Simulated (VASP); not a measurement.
# Ti (Im-3m) in VASP: notebook

Ti is run at these levels: PBE; tasks: single point.

Everything below comes from runs of VASP 6.6.1. Logs are shortened: lines on timing, memory, paths and dates and some standing lists are left out, and cuts for length are marked.

## 1. The cell of the first run

Symmetry: Im-3m, No. 229, cubic system. The conventional cell has a = 3.330 Å, b = 3.330 Å, c = 3.330 Å, α = 90.00°, β = 90.00°, γ = 90.00°. Within 3.8 Å of Ti (site symmetry m-3m) lie 14 Ti at 2.88 to 3.33 Å.

This isn't the form of Ti at room conditions, which is hcp.

## 2. Single point, PBE (Zr replaced by Ti, lengths x 0.949, strained)

The input, INCAR:

```
SYSTEM = Ti
ALGO = Normal
EDIFF = 1E-6
ENCUT = 500
GGA = PE
GGA_COMPAT = .FALSE.
ISIF = 2
ISMEAR = 0
LASPH = .TRUE.
LCHARG = .FALSE.
LREAL = .FALSE.
LWAVE = .FALSE.
NBANDS = 12
NELM = 120
PREC = Accurate
SIGMA = 0.1
```

The input, KPOINTS:

```
k-points
0
G
  8 8 8
  0 0 0
```

The input, POSCAR:

```
Ti
1.0
   -1.6647715989      1.6647715989      1.6647715989
    1.6647715989     -1.6647715989      1.6647715989
    1.6647715989      1.6647715989     -1.6647715989
Ti
1
Direct
    0.0000000000      0.0000000000      0.0000000000
```

Potentials or basis: VASP PAW PBE potentials, release 64 (Ti_sv).

Started as:

```bash
> cat potpaw_PBE.64/Ti_sv/POTCAR > POTCAR
> mpirun -np 1 vasp_std > vasp.out
```

OUTCAR:

```text
SYSTEM = Ti
   EDIFF = 1E-6
   ENCUT = 500
   GGA = PE
   ISIF = 2
   ISMEAR = 0
   LASPH = .TRUE.
   LREAL = .FALSE.
   NELM = 120
   PREC = Accurate

 ion  position               nearest neighbor table
   1  0.000  0.000  0.000-

  LATTYP: Found a body centered cubic cell.
 ALAT       =     3.3295431978

  Lattice vectors:

 A1 = (  -1.6647715989,   1.6647715989,   1.6647715989)
 A2 = (   1.6647715989,  -1.6647715989,   1.6647715989)
 A3 = (   1.6647715989,   1.6647715989,  -1.6647715989)

Analysis of symmetry for initial positions (statically):
=====================================================================
 Subroutine PRICEL returns:
 Original cell was already a primitive cell.

 Routine SETGRP: Setting up the symmetry group for a
 body centered cubic supercell.

 Subroutine GETGRP returns: Found 48 space group operations
 (whereof 48 operations were pure point group operations)
 out of a pool of 48 trial point group operations.

The static configuration has the point symmetry O_h .

Analysis of symmetry for dynamics (positions and initial velocities):
=====================================================================
 Subroutine PRICEL returns:
 Original cell was already a primitive cell.

 Routine SETGRP: Setting up the symmetry group for a
 body centered cubic supercell.

 Subroutine GETGRP returns: Found 48 space group operations
 (whereof 48 operations were pure point group operations)
 out of a pool of 48 trial point group operations.

The dynamic configuration has the point symmetry O_h .

 Subroutine INISYM returns: Found 48 space group operations
 (whereof 48 operations are pure point group operations),
 and found     1 'primitive' translations

----------------------------------------------------------------------------------------

                                     Primitive cell

  volume of cell :      18.4554

  direct lattice vectors                    reciprocal lattice vectors
    -1.664771599  1.664771599  1.664771599     0.000000000  0.300341500  0.300341500
     1.664771599 -1.664771599  1.664771599     0.300341500  0.000000000  0.300341500
     1.664771599  1.664771599 -1.664771599     0.300341500  0.300341500  0.000000000

  length of vectors
     2.883468992  2.883468992  2.883468992     0.424747023  0.424747023  0.424747023

  position of ions in fractional coordinates (direct lattice)
     0.000000000  0.000000000  0.000000000

  ion indices of the primitive-cell ions
   primitive index   ion index
                 1           1

----------------------------------------------------------------------------------------

 KPOINTS: k-points

Automatic generation of k-mesh.
 Grid dimensions read from file:
 generate k-points for:    8    8    8

 Generating k-lattice:

  Cartesian coordinates                     Fractional coordinates (reciprocal lattice)
     0.000000000  0.037542688  0.037542688     0.125000000  0.000000000  0.000000000
     0.037542688  0.000000000  0.037542688     0.000000000  0.125000000  0.000000000
     0.037542688  0.037542688  0.000000000     0.000000000  0.000000000  0.125000000

  Length of vectors
     0.053093378  0.053093378  0.053093378

  Shift w.r.t. Gamma in fractional coordinates (k-lattice)
     0.000000000  0.000000000  0.000000000

 Subroutine IBZKPT returns following result:
 ===========================================

 Found     29 irreducible k-points:

 Following reciprocal coordinates:
            Coordinates               Weight
  0.000000  0.000000  0.000000      1.000000
  0.125000  0.000000  0.000000     12.000000
  0.250000  0.000000  0.000000     12.000000
  0.375000  0.000000  0.000000     12.000000
  0.500000  0.000000  0.000000      6.000000
  0.125000  0.125000  0.000000     24.000000
[... 16 lines left out ...]
 -0.250000  0.250000  0.250000      6.000000
 -0.375000  0.375000  0.250000     24.000000
 [... further k-points ...]
   k-points           NKPTS =     29   k-points in BZ     NKDIM =     29   number of bands    NBANDS=     12
   number of dos      NEDOS =    301   number of ions     NIONS =      1
   total plane-waves  NPLWV =  13824
   dimension x,y,z NGX =    24 NGY =   24 NGZ =   24
   dimension x,y,z NGXF=    48 NGYF=   48 NGZF=   48
   ions per type =               1
   NGX,Y,Z   is equivalent  to a cutoff of  13.84, 13.84, 13.84 a.u.
   NGXF,Y,Z  is equivalent  to a cutoff of  27.67, 27.67, 27.67 a.u.
 SYSTEM =  Ti
   PREC   = accura    normal or accurate (medium, high low for compatibility)
   ISTART =      0    job   : 0-new  1-cont  2-samecut
   ICHARG =      2    charge: 1-file 2-atom 10-const
   ISPIN  =      1    spin polarized calculation?
   LNONCOLLINEAR =      F non collinear calculations
   LSORBIT =      F    spin-orbit coupling
   LASPH  =      T    aspherical Exc in radial PAW
   ENCUT  =  500.0 eV  36.75 Ry    6.06 a.u.   5.26  5.26  5.26*2*pi/ulx,y,z
   NELM   =    120;   NELMIN=  2; NELMDL= -5     # of ELM steps
   EDIFF  = 0.1E-05   stopping-criterion for ELM
   LREAL  =      F    real-space projection
   EDIFFG = 0.1E-04   stopping-criterion for IOM
   NSW    =      0    number of steps for IOM
   IBRION =     -1    ionic relax: 0-MD 1-quasi-New 2-CG
   NFREE  =      0    steps in history (QN), initial steepest desc. (CG)
   ISIF   =      2    stress and relaxation
   ISYM   =      2    0-nonsym 1-usesym 2-fastsym
   POTIM  = 0.5000    time-step for ionic-motion
   TEBEG  =    0.0;   TEEND  =   0.0 temperature during run
   PSTRESS=    0.0 pullay stress
   NELECT =      12.0000    total number of electrons
   NUPDOWN=      -1.0000    fix difference up-down
   EMIN   =  10.00;   EMAX   =-10.00  energy-range for DOS
   EFERMI =   0.00;   METHOD = LEGACY
   ISMEAR =     0;   SIGMA  =   0.10  broadening in eV -4-tet -1-fermi 0-gaus
   EFERMI_NEDOS =   21; number of points for ismear=-14 and -15
   IALGO  =     38    algorithm
   IMIX   =      4    mixing-type and parameters
     AMIX     =   0.40;   BMIX     =  1.00
     AMIX_MAG =   1.60;   BMIX_MAG =  1.00
  volume/ion in A,a.u.               =      18.46       124.54
  Fermi-wavevector in a.u.,A,eV,Ry     =   1.418275  2.680152 27.368191  2.011505
  Thomas-Fermi vector in A             =   2.539418
   LORBIT       =      0    0 simple, 1 ext, 2 COOP (PROOUT), +10 PAW based schemes
   GGA     = PE    functional components
   LHFCALC =     F    Hartree Fock is set to
   AEXX    =    0.0000 exact exchange contribution
   IVDW    =     0    specifies the selected vdW correction
   LEPSILON=     F    determine dielectric tensor
   LRPA    =     F    only Hartree local field effects (RPA)
 non-spin polarized calculation
 Gauss-broadening in eV      SIGMA  =   0.10
  energy-cutoff  :      500.00
  volume of cell :       18.46
 maximum number of plane-waves:       484
 NGX is ok and might be reduce to    24
   NGX = 11   NGY = 11   NGZ = 11

 number of electron      12.0000004 magnetization

 Free energy of the ion-electron system (eV)
  ---------------------------------------------------
  ext. energy  EPLUGINS =         0.00000000
  ---------------------------------------------------
  free energy    TOTEN  =        -7.70487937 eV

  energy without entropy =       -7.69191006  energy(sigma->0) =       -7.69839471

 E-fermi :   7.4836     XC(G=0): -11.2095

 val. band max:        7.4512127741   @ k =  -0.3750   0.3750   0.1250
 cond. band min:       7.5311977631   @ k =   0.5000   0.5000   0.1250
 fundamental gap:      0.0799849890
 Fermi energy:         7.4835731609

 k-point     1 :       0.0000    0.0000    0.0000
  band No.  band energies     occupation
      1     -49.1658      2.00000
      2     -25.0869      2.00000
      3     -25.0869      2.00000
      4     -25.0869      2.00000
      5       1.6553      2.00000
      6       8.4139      0.00000
      7       8.4139      0.00000
      8       8.4139      0.00000
      9      10.0437      0.00000
     10      10.0437      0.00000
     11      24.4507      0.00000
     12      24.4507      0.00000

 k-point     2 :       0.1250    0.0000    0.0000
  band No.  band energies     occupation
      1     -49.1510      2.00000
      2     -25.1702      2.00000
      3     -25.1130      2.00000
      4     -25.0873      2.00000
      5       2.1514      2.00000
      6       8.2028      0.00000
      7       8.3273      0.00000
      8       8.7654      0.00000
      9       9.8417      0.00000
     10      10.0600      0.00000
     11      23.4526      0.00000
     12      24.2162      0.00000

 k-point     3 :       0.2500    0.0000    0.0000
  band No.  band energies     occupation
      1     -49.1149      2.00000
      2     -25.3674      2.00000
      3     -25.1755      2.00000
      4     -25.0882      2.00000
      5       3.4569      2.00000
      6       7.7319      0.00045
      7       7.9180      0.00000
      8       9.7103      0.00000
      9       9.7761      0.00000
     10      10.1359      0.00000
     11      20.5741      0.00000
     12      22.7306      0.00000
[... 286 lines left out ...]
 k-point    23 :      -0.2500    0.2500    0.2500
  band No.  band energies     occupation
      1     -49.0712      2.00000
      2     -25.3775      2.00000
      3     -25.2721      2.00000
      4     -25.2721      2.00000
      5       4.8573      2.00000
      6       7.5713      0.21448
      7       8.6904      0.00000
      8       8.6904      0.00000
      9       9.6779      0.00000
     10      10.7861      0.00000
     11      21.6468      0.00000
     12      21.6468      0.00000

 k-point    24 :      -0.3750    0.3750    0.2500
  band No.  band energies     occupation
      1     -49.0402      2.00000
      2     -25.4945      2.00000
      3     -25.3394      2.00000
      4     -25.2879      2.00000
      5       5.7765      2.00000
      6       6.7603      2.00000
      7       8.7051      0.00000
      8       9.1593      0.00000
      9      10.6361      0.00000
     10      11.5927      0.00000
     11      17.9791      0.00000
     12      19.7638      0.00000

 [... further k-points ...]

------------------------ aborting loop because EDIFF is reached ----------------------------------------

  FORCE on cell =-STRESS in cart. coord.  units (eV):
  Direction    XX          YY          ZZ          XY          YZ          ZX
  --------------------------------------------------------------------------------------
  -------------------------------------------------------------------------------------
  Total       -0.7882163     -0.7882163     -0.7882163      0.0000000      0.0000000      0.0000000
  in kB      -68.4277120    -68.4277120    -68.4277120      0.0000000      0.0000000      0.0000000
  external PRESSURE =     -68.4277120 kB  Pullay stress =       0.0000000 kB

 VOLUME and BASIS-vectors are now :
 -----------------------------------------------------------------------------
  energy-cutoff  :      500.00
  volume of cell :       18.46
      direct lattice vectors                 reciprocal lattice vectors
    -1.664771599  1.664771599  1.664771599     0.000000000  0.300341500  0.300341500
     1.664771599 -1.664771599  1.664771599     0.300341500  0.000000000  0.300341500
     1.664771599  1.664771599 -1.664771599     0.300341500  0.300341500  0.000000000

 POSITION                                       TOTAL-FORCE (eV/Angst)
 -----------------------------------------------------------------------------------
      0.00000      0.00000      0.00000        -0.000000      0.000000      0.000000
 -----------------------------------------------------------------------------------
    total drift:                                0.000000      0.000000      0.000000

  FREE ENERGIE OF THE ION-ELECTRON SYSTEM (eV)
  ---------------------------------------------------
  free  energy   TOTEN  =        -7.7048793700 eV

  energy  without entropy=       -7.6919100562  energy(sigma->0) =       -7.69839471
```

Run time: 5 s. Hardware: 1 thread of Intel Xeon Platinum 8259CL at 2.50GHz (Skylake/Cascade Lake), shared host; peak memory 0.14 GiB.

What came out:

* Free energy: -7.7049 eV
* Pressure: -6.8 GPa
* Band gap on the k mesh: zero (bands 6 and 7 overlap by 1.52 eV)

Levels at points of the mesh, in eV from the Fermi level:
| k point | band 3 | band 4 | band 5 | band 6 | band 7 | band 8 | band 9 | band 10 |
| --- | --- | --- | --- | --- | --- | --- | --- | --- |
| (0.00, 0.00, 0.00) | -32.57 | -32.57 | -5.83 | 0.93 | 0.93 | 0.93 | 2.56 | 2.56 |
| (0.50, 0.00, 0.00) | -32.75 | -32.57 | -2.32 | -0.34 | 0.96 | 2.54 | 2.86 | 3.95 |
| (0.50, 0.50, 0.50) | -32.95 | -32.95 | -1.91 | -1.91 | 3.63 | 3.63 | 3.63 | 7.89 |

Caveat: the cell differs from its parent crystal (Zr replaced by Ti, lengths x 0.949, strained); the cell stands under tension.

## 3. Single point, PBE (Zr replaced by Ti, lengths x 0.949, strained)

The input, INCAR:

```
SYSTEM = Ti
ALGO     = Normal         ! electronic algorithm
EDIFF    = 1E-6           ! SCF threshold, eV
ENCUT    = 500            ! plane-wave cutoff, eV
GGA      = PE             ! functional
GGA_COMPAT= .False.      
ISIF     = 2              ! what is computed and relaxed
ISMEAR   = 0              ! smearing method
LASPH    = .True.         ! aspherical terms in the spheres
LCHARG   = .False.        ! write CHGCAR
LREAL    = .False.        ! projectors in reciprocal space
LWAVE    = .False.        ! write WAVECAR
NBANDS   = 12             ! bands
NELM     = 120            ! most SCF steps
PREC     = Accurate       ! precision mode
SIGMA    = 0.1            ! smearing width, eV
```

The input, KPOINTS:

```
k-points
0
Gamma
  8 8 8
  0 0 0
```

The input, POSCAR:

```
Ti
1.0
   -1.7037455531      1.7037455531      1.7037455531
    1.7037455531     -1.7037455531      1.7037455531
    1.7037455531      1.7037455531     -1.7037455531
Ti
1
Direct
    0.0000000000      0.0000000000      0.0000000000
```

Potentials or basis: VASP PAW PBE potentials, release 64 (Ti_sv).

Started as:

```bash
> cat potpaw_PBE.64/Ti_sv/POTCAR > POTCAR
> mpirun -np 1 vasp_std > vasp.out
```

It took 5.1 s on 1 thread of Intel Xeon Platinum 8259CL at 2.50GHz (Skylake/Cascade Lake), shared host; peak memory 0.13 GiB.

The run converged. Its results:

| Property | Result |
| --- | --- |
| Free energy | -7.6272 eV |
| Pressure | -11.8 GPa |
| Band gap on the k mesh | zero (bands 6 and 7 overlap by 1.43 eV) |

Levels at points of the mesh, in eV from the Fermi level:
| k point | band 4 | band 5 | band 6 | band 7 | band 8 | band 9 |
| --- | --- | --- | --- | --- | --- | --- |
| (0.00, 0.00, 0.00) | -32.77 | -5.67 | 0.86 | 0.86 | 0.86 | 2.35 |
| (0.50, 0.00, 0.00) | -32.77 | -2.17 | -0.30 | 0.80 | 2.32 | 2.62 |
| (0.50, 0.50, 0.50) | -33.08 | -1.72 | -1.72 | 3.31 | 3.31 | 3.31 |

Caveat: the cell differs from its parent crystal (Zr replaced by Ti, lengths x 0.949, strained); the cell stands under tension.

## 4. Single point, PBE (Zr replaced by Ti, lengths x 0.949, strained)

The input, INCAR:

```
PREC = Accurate ; ENCUT = 500
EDIFF = 1E-6 ; ISMEAR = 0
SIGMA = 0.1 ; LREAL = F
LASPH = T ; NELM = 120
ALGO = Normal ; ISIF = 2
LWAVE = F ; LCHARG = F
GGA = PE ; NBANDS = 12
GGA_COMPAT = F
```

The input, KPOINTS:

```
Automatic mesh
0
Gamma
  18 18 18
```

The input, POSCAR:

```
Ti
1.0
   -1.6647715989      1.6647715989      1.6647715989
    1.6647715989     -1.6647715989      1.6647715989
    1.6647715989      1.6647715989     -1.6647715989
Ti
1
Direct
    0.0000000000      0.0000000000      0.0000000000
```

Started as:

```bash
> cat potpaw_PBE.64/Ti_sv/POTCAR > POTCAR
> mpirun -np 1 vasp_std > vasp.out
```

Run time: 22 s. Hardware: 1 thread of Intel Xeon Platinum 8259CL at 2.50GHz (Skylake/Cascade Lake), shared host; peak memory 0.16 GiB.

The run converged. Its results:

```yaml
Free_energy: -7.7041 eV
Pressure: -6.6 GPa
Band_gap_on_the_k_mesh: zero (bands 6 and 7 overlap by 1.53 eV)
```

Levels at points of the mesh, in eV from the Fermi level:
| k point | band 2 | band 3 | band 4 | band 5 | band 6 | band 7 | band 8 | band 9 | band 10 | band 11 |
| --- | --- | --- | --- | --- | --- | --- | --- | --- | --- | --- |
| (0.00, 0.00, 0.00) | -32.58 | -32.58 | -32.58 | -5.82 | 0.93 | 0.93 | 0.93 | 2.56 | 2.56 | 16.98 |
| (0.50, 0.00, 0.00) | -33.13 | -32.75 | -32.58 | -2.31 | -0.34 | 0.97 | 2.53 | 2.86 | 3.94 | 8.11 |
| (0.50, 0.50, 0.50) | -32.96 | -32.96 | -32.96 | -1.91 | -1.91 | 3.62 | 3.62 | 3.62 | 7.90 | 7.90 |

Caveat: the cell differs from its parent crystal (Zr replaced by Ti, lengths x 0.949, strained); the cell stands under tension.

## 5. Single point, PBE (Zr replaced by Ti, lengths x 0.949, strained)

The input, INCAR:

```
  PREC = Accurate
  ENCUT = 500
  EDIFF = 1E-6
  ISMEAR = 0
  SIGMA = 0.1
  LREAL = F
  LASPH = T
  NELM = 120
  ALGO = Normal
  ISIF = 2
  LWAVE = F
  LCHARG = T
  GGA = PE
  LELF = T
  LVHAR = T
  NBANDS = 12
  GGA_COMPAT = F
```

The input, KPOINTS:

```
regular mesh
0
Gamma
  18 18 18
```

The input, POSCAR:

```
Ti
1.0
   -1.7037455531      1.7037455531      1.7037455531
    1.7037455531     -1.7037455531      1.7037455531
    1.7037455531      1.7037455531     -1.7037455531
Ti
1
Direct
    0.0000000000      0.0000000000      0.0000000000
```

Started as:

```bash
> cat potpaw_PBE.64/Ti_sv/POTCAR > POTCAR
> mpirun -np 1 vasp_std > vasp.out
```

Run time: 24 s. Hardware: 1 thread of Intel Xeon Platinum 8259CL at 2.50GHz (Skylake/Cascade Lake), shared host; peak memory 0.16 GiB.

Results (log left out):

* Free energy: -7.6281 eV
* Pressure: -11.6 GPa
* Band gap on the k mesh: zero (bands 6 and 7 overlap by 1.45 eV)

Levels at points of the mesh, in eV from the Fermi level:
```tsv
k point	band 2	band 3	band 4	band 5	band 6	band 7	band 8	band 9	band 10	band 11
(0.00, 0.00, 0.00)	-32.78	-32.78	-32.78	-5.65	0.86	0.86	0.86	2.35	2.35	16.49
(0.50, 0.00, 0.00)	-33.22	-32.92	-32.78	-2.16	-0.29	0.81	2.32	2.62	3.59	7.42
(0.50, 0.50, 0.50)	-33.09	-33.09	-33.09	-1.71	-1.71	3.31	3.31	3.31	7.40	7.40
```

Caveat: the cell differs from its parent crystal (Zr replaced by Ti, lengths x 0.949, strained); the cell stands under tension.

## 6. The runs side by side

```csv
cell,k mesh,gap on the mesh (eV),pressure (GPa)
"a = 2.883 Å, angles 109.5°, 1 atom",8 × 8 × 8,none,-6.8
"a = 2.951 Å, angles 109.5°, 1 atom",8 × 8 × 8,none,-11.8
"a = 2.883 Å, angles 109.5°, 1 atom",18 × 18 × 18,none,-6.6
"a = 2.951 Å, angles 109.5°, 1 atom",18 × 18 × 18,none,-11.6
```

Alike in all rows: task single point; level PBE; potentials or basis VASP PAW PBE potentials, release 64 (Ti_sv); no spin polarisation; cutoff (eV) 500; smearing gaussian 0.1 eV.

Caveats: the cell stands under tension.

Total energies depend on the potentials used, so only differences within one code and one set of settings carry meaning.
